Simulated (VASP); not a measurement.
# Au (Fm-3m) in VASP: notebook, part 2 of 2

VASP 6.6.1.

### Step 3. Single point, PBE (17.43 Å³/atom)

This run uses another cell than the first one, of 17.43 Å³/atom.

Contents of INCAR:

```
SYSTEM = Au
PREC = Accurate
ENCUT = 500
EDIFF = 1E-6
ISMEAR = 0
SIGMA = 0.1
LREAL = .FALSE.
LASPH = .TRUE.
NELM = 120
ALGO = Normal
ISIF = 2
LWAVE = .FALSE.
LCHARG = .TRUE.
GGA = PE
LELF = .TRUE.
LVHAR = .TRUE.
NBANDS = 12
GGA_COMPAT = .FALSE.
```

Contents of KPOINTS:

```
regular mesh
0
G
  18 18 18
  0 0 0
```

Contents of POSCAR:

```
Au
1.0
    0.0000000000      2.0580573066      2.0580573066
    2.0580573066      0.0000000000      2.0580573066
    2.0580573066      2.0580573066      0.0000000000
Au
1
Direct
    0.0000000000      0.0000000000      0.0000000000
```

Potentials or basis: VASP PAW PBE potentials, release 64 (Au).

On the command line:

```
$ cat potpaw_PBE.64/Au/POTCAR > POTCAR
$ mpirun -np 1 vasp_std > vasp.out
```

OUTCAR:

```text
SYSTEM = Au
   PREC = Accurate
   ENCUT = 500
   EDIFF = 1E-6
   ISMEAR = 0
   LREAL = .FALSE.
   LASPH = .TRUE.
   NELM = 120
   ISIF = 2
   GGA = PE

 ion  position               nearest neighbor table
   1  0.000  0.000  0.000-

  LATTYP: Found a face centered cubic cell.
 ALAT       =     4.1161146132

  Lattice vectors:

 A1 = (   0.0000000000,   2.0580573066,   2.0580573066)
 A2 = (   2.0580573066,   0.0000000000,   2.0580573066)
 A3 = (   2.0580573066,   2.0580573066,   0.0000000000)

Analysis of symmetry for initial positions (statically):
=====================================================================
 Subroutine PRICEL returns:
 Original cell was already a primitive cell.

 Routine SETGRP: Setting up the symmetry group for a
 face centered cubic supercell.

 Subroutine GETGRP returns: Found 48 space group operations
 (whereof 48 operations were pure point group operations)
 out of a pool of 48 trial point group operations.

The static configuration has the point symmetry O_h .

Analysis of symmetry for dynamics (positions and initial velocities):
=====================================================================
 Subroutine PRICEL returns:
 Original cell was already a primitive cell.

 Routine SETGRP: Setting up the symmetry group for a
 face centered cubic supercell.

 Subroutine GETGRP returns: Found 48 space group operations
 (whereof 48 operations were pure point group operations)
 out of a pool of 48 trial point group operations.

The dynamic configuration has the point symmetry O_h .

 Subroutine INISYM returns: Found 48 space group operations
 (whereof 48 operations are pure point group operations),
 and found     1 'primitive' translations

----------------------------------------------------------------------------------------

                                     Primitive cell

  volume of cell :      17.4342

  direct lattice vectors                    reciprocal lattice vectors
     0.000000000  2.058057307  2.058057307    -0.242947560  0.242947560  0.242947560
     2.058057307  0.000000000  2.058057307     0.242947560 -0.242947560  0.242947560
     2.058057307  2.058057307  0.000000000     0.242947560  0.242947560 -0.242947560

  length of vectors
     2.910532555  2.910532555  2.910532555     0.420797517  0.420797517  0.420797517

  position of ions in fractional coordinates (direct lattice)
     0.000000000  0.000000000  0.000000000

  ion indices of the primitive-cell ions
   primitive index   ion index
                 1           1

----------------------------------------------------------------------------------------

 KPOINTS: regular mesh

Automatic generation of k-mesh.
 Grid dimensions read from file:
 generate k-points for:   18   18   18

 Generating k-lattice:

  Cartesian coordinates                     Fractional coordinates (reciprocal lattice)
    -0.013497087  0.013497087  0.013497087     0.055555556  0.000000000  0.000000000
     0.013497087 -0.013497087  0.013497087     0.000000000  0.055555556  0.000000000
     0.013497087  0.013497087 -0.013497087     0.000000000  0.000000000  0.055555556

  Length of vectors
     0.023377640  0.023377640  0.023377640

  Shift w.r.t. Gamma in fractional coordinates (k-lattice)
     0.000000000  0.000000000  0.000000000

 Subroutine IBZKPT returns following result:
 ===========================================

 Found    195 irreducible k-points:

 Following reciprocal coordinates:
            Coordinates               Weight
  0.000000  0.000000  0.000000      1.000000
  0.055556  0.000000  0.000000      8.000000
  0.111111  0.000000  0.000000      8.000000
  0.166667  0.000000  0.000000      8.000000
  0.222222  0.000000  0.000000      8.000000
  0.277778  0.000000  0.000000      8.000000
[... 16 lines left out ...]
 -0.277778  0.055556  0.000000     24.000000
 -0.222222  0.055556  0.000000     24.000000
 [... further k-points ...]
   k-points           NKPTS =    195   k-points in BZ     NKDIM =    195   number of bands    NBANDS=     12
   number of dos      NEDOS =    301   number of ions     NIONS =      1
   total plane-waves  NPLWV =  13824
   dimension x,y,z NGX =    24 NGY =   24 NGZ =   24
   dimension x,y,z NGXF=    48 NGYF=   48 NGZF=   48
   ions per type =               1
   NGX,Y,Z   is equivalent  to a cutoff of  13.71, 13.71, 13.71 a.u.
   NGXF,Y,Z  is equivalent  to a cutoff of  27.42, 27.42, 27.42 a.u.
 SYSTEM =  Au
   PREC   = accura    normal or accurate (medium, high low for compatibility)
   ISTART =      0    job   : 0-new  1-cont  2-samecut
   ICHARG =      2    charge: 1-file 2-atom 10-const
   ISPIN  =      1    spin polarized calculation?
   LNONCOLLINEAR =      F non collinear calculations
   LSORBIT =      F    spin-orbit coupling
   LASPH  =      T    aspherical Exc in radial PAW
   ENCUT  =  500.0 eV  36.75 Ry    6.06 a.u.   5.31  5.31  5.31*2*pi/ulx,y,z
   NELM   =    120;   NELMIN=  2; NELMDL= -5     # of ELM steps
   EDIFF  = 0.1E-05   stopping-criterion for ELM
   LREAL  =      F    real-space projection
   EDIFFG = 0.1E-04   stopping-criterion for IOM
   NSW    =      0    number of steps for IOM
   IBRION =     -1    ionic relax: 0-MD 1-quasi-New 2-CG
   NFREE  =      0    steps in history (QN), initial steepest desc. (CG)
   ISIF   =      2    stress and relaxation
   ISYM   =      2    0-nonsym 1-usesym 2-fastsym
   POTIM  = 0.5000    time-step for ionic-motion
   TEBEG  =    0.0;   TEEND  =   0.0 temperature during run
   PSTRESS=    0.0 pullay stress
   NELECT =      11.0000    total number of electrons
   NUPDOWN=      -1.0000    fix difference up-down
   EMIN   =  10.00;   EMAX   =-10.00  energy-range for DOS
   EFERMI =   0.00;   METHOD = LEGACY
   ISMEAR =     0;   SIGMA  =   0.10  broadening in eV -4-tet -1-fermi 0-gaus
   EFERMI_NEDOS =   21; number of points for ismear=-14 and -15
   IALGO  =     38    algorithm
   IMIX   =      4    mixing-type and parameters
     AMIX     =   0.40;   BMIX     =  1.00
     AMIX_MAG =   1.60;   BMIX_MAG =  1.00
  volume/ion in A,a.u.               =      17.43       117.65
  Fermi-wavevector in a.u.,A,eV,Ry     =   1.404122  2.653406 26.824694  1.971559
  Thomas-Fermi vector in A             =   2.526716
   LORBIT       =      0    0 simple, 1 ext, 2 COOP (PROOUT), +10 PAW based schemes
   GGA     = PE    functional components
   LHFCALC =     F    Hartree Fock is set to
   AEXX    =    0.0000 exact exchange contribution
   IVDW    =     0    specifies the selected vdW correction
   LEPSILON=     F    determine dielectric tensor
   LRPA    =     F    only Hartree local field effects (RPA)
 non-spin polarized calculation
 Gauss-broadening in eV      SIGMA  =   0.10
  energy-cutoff  :      500.00
  volume of cell :       17.43
 maximum number of plane-waves:       459
 NGX is ok and might be reduce to    24

 number of electron      11.0000001 magnetization

 Free energy of the ion-electron system (eV)
  ---------------------------------------------------
  ext. energy  EPLUGINS =         0.00000000
  ---------------------------------------------------
  free energy    TOTEN  =        -3.21524352 eV

  energy without entropy =       -3.21392928  energy(sigma->0) =       -3.21458640

 E-fermi :   9.0667     XC(G=0): -12.5806

 val. band max:        9.0599759073   @ k =   0.5000   0.2778   0.1111
 cond. band min:       9.0806799701   @ k =   0.5000   0.1667   0.0556
 fundamental gap:      0.0207040628
 Fermi energy:         9.0666535028

 k-point     1 :       0.0000    0.0000    0.0000
  band No.  band energies     occupation
      1      -0.5178      2.00000
      2       4.5285      2.00000
      3       4.5285      2.00000
      4       4.5285      2.00000
      5       5.9835      2.00000
      6       5.9835      2.00000
      7      23.6503      0.00000
      8      27.5192      0.00000
      9      27.5192      0.00000
     10      27.5192      0.00000
     11      32.3507      0.00000
     12      36.7436      0.00000
[... 331 lines left out ...]
 k-point    24 :      -0.2222    0.0556    0.0000
  band No.  band energies     occupation
      1       1.2456      2.00000
      2       4.2792      2.00000
      3       4.8238      2.00000
      4       4.8589      2.00000
      5       5.8959      2.00000
      6       6.3587      2.00000
      7      20.5364      0.00000
      8      24.6620      0.00000
      9      27.4185      0.00000
     10      29.7598      0.00000
     11      30.2483      0.00000
     12      31.7227      0.00000

 [... further k-points ...]

------------------------ aborting loop because EDIFF is reached ----------------------------------------

  FORCE on cell =-STRESS in cart. coord.  units (eV):
  Direction    XX          YY          ZZ          XY          YZ          ZX
  --------------------------------------------------------------------------------------
  -------------------------------------------------------------------------------------
  Total        0.4808863      0.4808863      0.4808863     -0.0000000      0.0000000      0.0000000
  in kB       44.1927103     44.1927103     44.1927103     -0.0000000      0.0000000      0.0000000
  external PRESSURE =      44.1927103 kB  Pullay stress =       0.0000000 kB

 VOLUME and BASIS-vectors are now :
 -----------------------------------------------------------------------------
  energy-cutoff  :      500.00
  volume of cell :       17.43
      direct lattice vectors                 reciprocal lattice vectors
     0.000000000  2.058057307  2.058057307    -0.242947560  0.242947560  0.242947560
     2.058057307  0.000000000  2.058057307     0.242947560 -0.242947560  0.242947560
     2.058057307  2.058057307  0.000000000     0.242947560  0.242947560 -0.242947560

 POSITION                                       TOTAL-FORCE (eV/Angst)
 -----------------------------------------------------------------------------------
      0.00000      0.00000      0.00000         0.000000      0.000000      0.000000
 -----------------------------------------------------------------------------------
    total drift:                               -0.000000      0.000000      0.000000

  FREE ENERGIE OF THE ION-ELECTRON SYSTEM (eV)
  ---------------------------------------------------
  free  energy   TOTEN  =        -3.2152435222 eV

  energy  without entropy=       -3.2139292814  energy(sigma->0) =       -3.21458640
```

OSZICAR:

```text
N       E                     dE             d eps       ncg     rms          rms(c)
DAV:   1     0.478338616846E+02    0.47834E+02   -0.54571E+03  4920   0.787E+02
DAV:   2    -0.284264642956E+01   -0.50677E+02   -0.47905E+02  5532   0.182E+02
DAV:   3    -0.347699936926E+01   -0.63435E+00   -0.63378E+00  5684   0.199E+01
DAV:   4    -0.347912871427E+01   -0.21293E-02   -0.21292E-02  5640   0.132E+00
DAV:   5    -0.347914468913E+01   -0.15975E-04   -0.15974E-04  5760   0.109E-01    0.876E+00
DAV:   6    -0.323475237383E+01    0.24439E+00   -0.66470E-01  5080   0.657E+00    0.561E+00
DAV:   7    -0.321727528795E+01    0.17477E-01   -0.61098E-02  5596   0.201E+00    0.271E+00
DAV:   8    -0.321525038858E+01    0.20249E-02   -0.14083E-03  5196   0.316E-01    0.246E-01
DAV:   9    -0.321523802722E+01    0.12361E-04   -0.74531E-06  5688   0.238E-02    0.208E-02
DAV:  10    -0.321524357529E+01   -0.55481E-05   -0.27861E-06  5572   0.161E-02    0.173E-03
DAV:  11    -0.321524352219E+01    0.53103E-07   -0.59719E-08  3008   0.189E-03
   1 F= -.32152435E+01 E0= -.32145864E+01  d E =-.131424E-02
```

stdout:

```text
POSCAR found type information on POSCAR Au
 POSCAR found :  1 types and       1 ions
 scaLAPACK will be used
 LDA part: xc-table for (Slater+PW92), standard interpolation
 POSCAR, INCAR and KPOINTS ok, starting setup
 FFT: planning ... GRIDC
 FFT: planning ... GRID_SOFT
 FFT: planning ... GRID
 WAVECAR not read
 entering main loop
```

It took 43 s on 1 thread of Intel Xeon 8481C, shared host; peak memory 0.17 GiB.

Results:

| Quantity | Value |
| --- | --- |
| Free energy | -3.2152 eV |
| Pressure | 4.4 GPa |
| Band gap on the k mesh | zero (an odd number of electrons rules out a gap without spin polarisation) |

Caveat: the cell stands under pressure; spin-orbit coupling is left out, which moves the levels of the heavy elements.

The gap in the log of VASP goes by the Fermi energy; the results here count the filled bands.